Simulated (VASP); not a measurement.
# BaF2 (Fm-3m) in VASP: notebook, part 2 of 2

VASP 6.6.1. Earlier steps stand in the parts before.

## (3) Phonons, r2SCAN

File INCAR:

```
SYSTEM = BaF2
PREC = Accurate ; ENCUT = 660
EDIFF = 1E-8 ; ISMEAR = 0
SIGMA = 0.01 ; LREAL = .False.
LASPH = .True. ; NELM = 120
ALGO = Normal ; ISIF = 2
LWAVE = .False. ; LCHARG = .False.
METAGGA = R2SCAN ; LMIXTAU = .True.
NBANDS = 19 ; IBRION = 6
NFREE = 2 ; POTIM = 0.015
NSW = 1 ; GGA_COMPAT = .False.
```

File KPOINTS:

```
Automatic mesh
0
Gamma
  6 6 6
  0 0 0
```

File POSCAR:

```
BaF2
1.0
    0.0000000000      3.0973169615      3.0973169615
    3.0973169615      0.0000000000      3.0973169615
    3.0973169615      3.0973169615      0.0000000000
Ba F
1 2
Direct
    0.0000000000      0.0000000000      0.0000000000
    0.2500000000      0.2500000000      0.2500000000
    0.7500000000      0.7500000000      0.7500000000
```

Potentials or basis: VASP PAW PBE potentials, release 64 (Ba_sv, F).

Launch:

```
$ cat potpaw_PBE.64/Ba_sv/POTCAR potpaw_PBE.64/F/POTCAR > POTCAR
$ mpirun -np 1 vasp_std > vasp.out
```

OUTCAR:

```text
SYSTEM = BaF2
   PREC = Accurate
   ENCUT = 660
   EDIFF = 1E-8
   ISMEAR = 0
   LREAL = .False.
   LASPH = .True.
   NELM = 120
   ISIF = 2
   METAGGA = R2SCAN
   IBRION = 6
   NFREE = 2
   POTIM = 0.015
   NSW = 1

 ion  position               nearest neighbor table
   1  0.000  0.000  0.000-   3 2.68   3 2.68   3 2.68   2 2.68   3 2.68   2 2.68   2 2.68   2 2.68

   2  0.250  0.250  0.250-   1 2.68   1 2.68   1 2.68   1 2.68
   3  0.750  0.750  0.750-   1 2.68   1 2.68   1 2.68   1 2.68

  LATTYP: Found a face centered cubic cell.
 ALAT       =     6.1946339230

  Lattice vectors:

 A1 = (   0.0000000000,   3.0973169615,   3.0973169615)
 A2 = (   3.0973169615,   0.0000000000,   3.0973169615)
 A3 = (   3.0973169615,   3.0973169615,   0.0000000000)

Analysis of symmetry for initial positions (statically):
=====================================================================
 Subroutine PRICEL returns:
 Original cell was already a primitive cell.

 Routine SETGRP: Setting up the symmetry group for a
 face centered cubic supercell.

 Subroutine GETGRP returns: Found 48 space group operations
 (whereof 48 operations were pure point group operations)
 out of a pool of 48 trial point group operations.

The static configuration has the point symmetry O_h .

Analysis of symmetry for dynamics (positions and initial velocities):
=====================================================================
 Subroutine PRICEL returns:
 Original cell was already a primitive cell.

 Routine SETGRP: Setting up the symmetry group for a
 face centered cubic supercell.

 Subroutine GETGRP returns: Found 48 space group operations
 (whereof 48 operations were pure point group operations)
 out of a pool of 48 trial point group operations.

The dynamic configuration has the point symmetry O_h .

 Subroutine INISYM returns: Found 48 space group operations
 (whereof 48 operations are pure point group operations),
 and found     1 'primitive' translations

----------------------------------------------------------------------------------------

                                     Primitive cell

  volume of cell :      59.4274

  direct lattice vectors                    reciprocal lattice vectors
     0.000000000  3.097316961  3.097316961    -0.161430040  0.161430040  0.161430040
     3.097316961  0.000000000  3.097316961     0.161430040 -0.161430040  0.161430040
     3.097316961  3.097316961  0.000000000     0.161430040  0.161430040 -0.161430040

  length of vectors
     4.380267654  4.380267654  4.380267654     0.279605031  0.279605031  0.279605031

[... 98 lines left out ...]
   METAGGA = R2SCAN    functional components
   LHFCALC =     F    Hartree Fock is set to
   AEXX    =    0.0000 exact exchange contribution
   IVDW    =     0    specifies the selected vdW correction
   LEPSILON=     F    determine dielectric tensor
   LRPA    =     F    only Hartree local field effects (RPA)
 finite differences with symmetry
 non-spin polarized calculation
 Gauss-broadening in eV      SIGMA  =   0.01
  energy-cutoff  :      660.00
  volume of cell :       59.43
 maximum number of plane-waves:      2301
 NGX is ok and might be reduce to    40

--------------------------------------- Ionic step        1  -------------------------------------------

 number of electron      24.0000002 magnetization

 Free energy of the ion-electron system (eV)
  ---------------------------------------------------
  ext. energy  EPLUGINS =         0.00000000
  ---------------------------------------------------
  free energy    TOTEN  =       -45.06752067 eV

  energy without entropy =      -45.06752067  energy(sigma->0) =      -45.06752067

------------------------ aborting loop because EDIFF is reached ----------------------------------------

  FORCE on cell =-STRESS in cart. coord.  units (eV):
  Direction    XX          YY          ZZ          XY          YZ          ZX
  --------------------------------------------------------------------------------------
  -------------------------------------------------------------------------------------
  Total        0.3307622      0.3307622      0.3307622      0.0000000      0.0000000      0.0000000
  in kB        8.9174263      8.9174263      8.9174263      0.0000000      0.0000000      0.0000000
  external PRESSURE =       8.9174263 kB  Pullay stress =       0.0000000 kB
[... 135 lines left out ...]
--------------------------------------- Ionic step        5  -------------------------------------------

 number of electron      24.0000001 magnetization

 Free energy of the ion-electron system (eV)
  ---------------------------------------------------
  ext. energy  EPLUGINS =         0.00000000
  ---------------------------------------------------
  free energy    TOTEN  =       -45.06714882 eV

  energy without entropy =      -45.06714882  energy(sigma->0) =      -45.06714882

 E-fermi :  -2.5547     XC(G=0):  -9.2550

 val. band max:       -2.5969983789   @ k =   0.0000  -0.1667   0.1667
 cond. band min:       4.7605468851   @ k =   0.0000   0.0000   0.0000
 fundamental gap:      7.3575452640
 Fermi energy:        -2.5546697559

 k-point     1 :       0.0000    0.0000    0.0000
  band No.  band energies     occupation
      1     -26.2177      2.00000
      2     -22.6744      2.00000
      3     -22.5355      2.00000
      4     -10.5605      2.00000
      5     -10.5590      2.00000
      6     -10.5578      2.00000
[... 505 lines left out ...]
      6     -10.6402      2.00000
[... 11 lines left out ...]
     18      10.1764      0.00000
     19      12.2772      0.00000

 [... further k-points ...]

------------------------ aborting loop because EDIFF is reached ----------------------------------------

  FORCE on cell =-STRESS in cart. coord.  units (eV):
  Direction    XX          YY          ZZ          XY          YZ          ZX
  --------------------------------------------------------------------------------------
  -------------------------------------------------------------------------------------
  Total        0.3322198      0.3324342      0.3324342      0.0000000      0.0523597      0.0000000
  in kB        8.9567242      8.9625038      8.9625038      0.0000000      1.4116306      0.0000000
  external PRESSURE =       8.9605772 kB  Pullay stress =       0.0000000 kB
[... 18 lines left out ...]
  FREE ENERGIE OF THE ION-ELECTRON SYSTEM (eV)
  ---------------------------------------------------
  free  energy   TOTEN  =       -45.0671488220 eV

  energy  without entropy=      -45.0671488220  energy(sigma->0) =      -45.06714882

 INTERNAL STRAIN TENSORS FROM DISPLACED ATOMS
 ============================================

 INTERNAL STRAIN TENSOR FOR ION    1 for displacements in x,y,z  (eV/Angst):
          X           Y           Z          XY          YZ          ZX
  --------------------------------------------------------------------------------
  x     0.00000     0.00000     0.00000     0.00000     0.00000     0.00000
  y     0.00000     0.00000     0.00000     0.00000     0.00000     0.00000
  z     0.00000     0.00000     0.00000     0.00000     0.00000     0.00000

 INTERNAL STRAIN TENSOR FOR ION    3 for displacements in x,y,z  (eV/Angst):
          X           Y           Z          XY          YZ          ZX
  --------------------------------------------------------------------------------
  x     0.00000     0.00000     0.00000    -0.00000     3.49006     0.00000
  y     0.00000    -0.00000     0.00000    -0.00000    -0.00000     3.49006
  z     0.00000     0.00000     0.00000     3.49006    -0.00000    -0.00000

 Eigenvectors and eigenvalues of the dynamical matrix
 ----------------------------------------------------

   1 f  =    7.609126 THz    47.809547 2PiTHz  253.813114 cm-1    31.468801 meV
             X         Y         Z           dx          dy          dz
      0.000000  0.000000  0.000000     0.000000    0.000000    0.000000
      1.548658  1.548658  1.548658    -0.132307    0.694619    0.000000
      4.645975  4.645975  4.645975     0.132307   -0.694619   -0.000000
[... 43 lines left out ...]
   9 f/i=    0.010392 THz     0.065297 2PiTHz    0.346651 cm-1     0.042979 meV
             X         Y         Z           dx          dy          dz
      0.000000  0.000000  0.000000    -0.746470   -0.296943   -0.373262
      1.548658  1.548658  1.548658    -0.276468   -0.109978   -0.138244
      4.645975  4.645975  4.645975    -0.276468   -0.109978   -0.138244

 ELASTIC MODULI CONTR FROM IONIC RELAXATION (kBar)
 Direction    XX          YY          ZZ          XY          YZ          ZX
 --------------------------------------------------------------------------------
 XX          -0.0000     -0.0000     -0.0000     -0.0000     -0.0000      0.0000
 YY          -0.0000     -0.0000      0.0000      0.0000     -0.0000      0.0000
 ZZ          -0.0000      0.0000     -0.0000     -0.0000     -0.0000     -0.0000
 XY          -0.0000      0.0000     -0.0000   -145.9297     -0.0000     -0.0000
 YZ          -0.0000     -0.0000     -0.0000     -0.0000   -145.9297      0.0000
 ZX           0.0000      0.0000     -0.0000     -0.0000      0.0000   -145.9297
 --------------------------------------------------------------------------------
```

OSZICAR:

```text
N       E                     dE             d eps       ncg     rms          rms(c)
DAV:   1     0.135269483904E+03    0.13527E+03   -0.15121E+04   608   0.146E+03
DAV:   2    -0.452037245483E+02   -0.18047E+03   -0.17372E+03   762   0.296E+02
DAV:   3    -0.541154943576E+02   -0.89118E+01   -0.88740E+01   832   0.648E+01
[... 73 lines left out ...]
DAV:  10    -0.450671475433E+02   -0.12170E-04   -0.13123E-05  1796   0.400E-02    0.171E-03
DAV:  11    -0.450671482066E+02   -0.66332E-06   -0.21938E-06  1790   0.159E-02    0.130E-03
DAV:  12    -0.450671487319E+02   -0.52529E-06   -0.31811E-07  1946   0.632E-03    0.583E-04
DAV:  13    -0.450671487782E+02   -0.46380E-07   -0.72147E-08  1814   0.307E-03    0.402E-04
DAV:  14    -0.450671488264E+02   -0.48200E-07   -0.31870E-08  1814   0.217E-03    0.343E-04
DAV:  15    -0.450671488220E+02    0.44379E-08   -0.75902E-09  1355   0.927E-04
   5 F= -.45067149E+02 E0= -.45067149E+02  d E =-.340519E-11
```

It took 22 min on 1 thread of Oxide Virtual Turin-like, shared host; peak memory 0.29 GiB.

Results:

* Highest phonon frequency at Γ, LO-TO splitting left out: 254 cm⁻¹

Phonon frequencies in cm⁻¹ (negative: imaginary):
| q point | frequencies |
| --- | --- |
| (0.000, 0.000, 0.000) | 0 0 0 198 198 198 254 254 254 |

Caveat: the PAW data sets were made with another functional, which shifts forces and pressure a little; spin-orbit coupling is left out, which moves the levels of the heavy elements.

## (4) Phonons, r2SCAN

File INCAR:

```
SYSTEM = BaF2
  PREC = Accurate
  ENCUT = 660
  EDIFF = 1E-8
  ISMEAR = 0
  SIGMA = 0.05
  LREAL = .FALSE.
  LASPH = .TRUE.
  NELM = 120
  ALGO = Normal
  ISIF = 2
  LWAVE = .FALSE.
  LCHARG = .FALSE.
  METAGGA = R2SCAN
  LMIXTAU = .TRUE.
  IBRION = 6
  NFREE = 2
  POTIM = 0.015
  NSW = 1
  GGA_COMPAT = .FALSE.
```

File KPOINTS:

```
regular mesh
0
G
  6 6 6
  0 0 0
```

POSCAR is that of step 3.

Potentials or basis: VASP PAW PBE potentials, release 64 (Ba_sv, F).

Launch:

```
$ cat potpaw_PBE.64/Ba_sv/POTCAR potpaw_PBE.64/F/POTCAR > POTCAR
$ mpirun -np 1 vasp_std > vasp.out
```

OUTCAR:

```text
SYSTEM = BaF2
   PREC = Accurate
   ENCUT = 660
   EDIFF = 1E-8
   ISMEAR = 0
   LREAL = .FALSE.
   LASPH = .TRUE.
   NELM = 120
   ISIF = 2
   METAGGA = R2SCAN
   IBRION = 6
   NFREE = 2
   POTIM = 0.015
   NSW = 1

 ion  position               nearest neighbor table
   1  0.000  0.000  0.000-   3 2.68   3 2.68   3 2.68   2 2.68   3 2.68   2 2.68   2 2.68   2 2.68

   2  0.250  0.250  0.250-   1 2.68   1 2.68   1 2.68   1 2.68
[... 844 lines left out ...]
  z     0.00000     0.00000     0.00000     0.00000     0.00000     0.00000

 INTERNAL STRAIN TENSOR FOR ION    3 for displacements in x,y,z  (eV/Angst):
          X           Y           Z          XY          YZ          ZX
  --------------------------------------------------------------------------------
  x     0.00000    -0.00000    -0.00000     0.00000     3.49132    -0.00000
  y    -0.00000     0.00000    -0.00000    -0.00000    -0.00000     3.49132
  z    -0.00000    -0.00000     0.00000     3.49132    -0.00000    -0.00000

 Eigenvectors and eigenvalues of the dynamical matrix
 ----------------------------------------------------

   1 f  =    7.614865 THz    47.845610 2PiTHz  254.004566 cm-1    31.492538 meV
             X         Y         Z           dx          dy          dz
      0.000000  0.000000  0.000000    -0.000000   -0.000000   -0.000000
      1.548658  1.548658  1.548658     0.520482   -0.478135    0.022026
      4.645975  4.645975  4.645975    -0.520482    0.478135   -0.022026
[... 43 lines left out ...]
   9 f/i=    0.009558 THz     0.060052 2PiTHz    0.318808 cm-1     0.039527 meV
             X         Y         Z           dx          dy          dz
      0.000000  0.000000  0.000000    -0.080303   -0.019908    0.881905
      1.548658  1.548658  1.548658    -0.029752   -0.007376    0.326741
      4.645975  4.645975  4.645975    -0.029752   -0.007376    0.326741

 ELASTIC MODULI CONTR FROM IONIC RELAXATION (kBar)
 Direction    XX          YY          ZZ          XY          YZ          ZX
 --------------------------------------------------------------------------------
 XX          -0.0000     -0.0000     -0.0000      0.0000     -0.0000      0.0000
 YY          -0.0000     -0.0000     -0.0000      0.0000      0.0000     -0.0000
 ZZ          -0.0000     -0.0000     -0.0000     -0.0000      0.0000      0.0000
 XY           0.0000      0.0000     -0.0000   -145.8147      0.0000      0.0000
 YZ          -0.0000      0.0000      0.0000      0.0000   -145.8147      0.0000
 ZX           0.0000     -0.0000      0.0000      0.0000      0.0000   -145.8147
 --------------------------------------------------------------------------------
```

OSZICAR:

```text
N       E                     dE             d eps       ncg     rms          rms(c)
DAV:   1     0.147254070312E+03    0.14725E+03   -0.15567E+04   512   0.175E+03
DAV:   2    -0.463840559831E+02   -0.19364E+03   -0.19236E+03   648   0.328E+02
DAV:   3    -0.541054168910E+02   -0.77214E+01   -0.77084E+01   752   0.738E+01
[... 76 lines left out ...]
DAV:  11    -0.450671465858E+02    0.23074E-05   -0.43043E-06  1472   0.271E-02    0.341E-03
DAV:  12    -0.450671487105E+02   -0.21248E-05   -0.13595E-06  1504   0.161E-02    0.222E-03
DAV:  13    -0.450671487591E+02   -0.48591E-07   -0.70286E-07  1616   0.963E-03    0.661E-04
DAV:  14    -0.450671487920E+02   -0.32896E-07   -0.10935E-07  1488   0.511E-03    0.224E-04
DAV:  15    -0.450671487973E+02   -0.53342E-08   -0.21905E-08  1304   0.222E-03
   5 F= -.45067149E+02 E0= -.45067149E+02  d E =-.625583E-15
```

Run time: 19 min. Hardware: 1 thread of Oxide Virtual Turin-like, shared host; peak memory 0.29 GiB.

Results:

| Quantity | Value |
| --- | --- |
| Highest phonon frequency at Γ, LO-TO splitting left out | 254 cm⁻¹ |

Phonon frequencies in cm⁻¹ (negative: imaginary):
| q point | frequencies |
| --- | --- |
| (0.000, 0.000, 0.000) | 0 0 0 199 199 199 254 254 254 |

Caveat: the PAW data sets were made with another functional, which shifts forces and pressure a little; spin-orbit coupling is left out, which moves the levels of the heavy elements.
